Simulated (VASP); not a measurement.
Set up this calculation in VASP 6.6.1, as the native input.

- Task: single point
- Functional: PBE
- Dispersion: D3(BJ)
- Potentials or basis: VASP PAW PBE potentials, release 64 (B, N)
- Cutoff: 520 eV
- k mesh: 12 × 12 × 1
- Occupations: gaussian, width 0.02 eV
- Spin: no spin polarisation
- Dipole correction: yes
- Further INCAR settings: ALGO = Normal; EDIFF = 1e-06; NBANDS = 11; NELMDL = -8

The structure of BN lies in POSCAR:

```
BN
1.0
    2.3680000000      0.0000000000      0.0000000000
   -1.1840000000      2.0507481562      0.0000000000
    0.0000000000      0.0000000000     28.0000000000
B N
1 1
Direct
    0.3333333333      0.6666666667      0.5101964286
    0.6666666667      0.3333333333      0.4898035714
```

These files were run (other wordings do the same):

INCAR

```
SYSTEM = BN
  PREC = Accurate
  ENCUT = 520
  EDIFF = 1E-6
  ISMEAR = 0
  SIGMA = 0.02
  LREAL = .False.
  LASPH = .True.
  NELM = 120
  ALGO = Normal
  ISIF = 2
  LWAVE = .False.
  LCHARG = .True.
  LDIPOL = .True.
  IDIPOL = 3
  DIPOL = 0.5 0.5 0.500
  GGA = PE
  IVDW = 12
  LELF = .True.
  LVHAR = .True.
  LVACPOTAV = .True.
  NBANDS = 11
  GGA_COMPAT = .False.
  NELMDL = -8
```

KPOINTS

```
regular mesh
0
Gamma
  12 12 1
  0 0 0
```

Potentials or basis: VASP PAW PBE potentials, release 64 (B, N).

The run is started by

```bash
$ cat potpaw_PBE.64/B/POTCAR potpaw_PBE.64/N/POTCAR > POTCAR
$ mpirun -np 1 vasp_std > vasp.out
```

Results of the run:

```json
{
  "Largest force": "8.171 eV/Å",
  "Band gap on the k mesh": "0.36 eV",
  "Dispersion energy per atom": "-0.085 eV"
}
```

It took 43 s on 1 thread of AMD EPYC 7R13 Processor (Zen 3), on a shared host, peak memory 0.22 GiB.
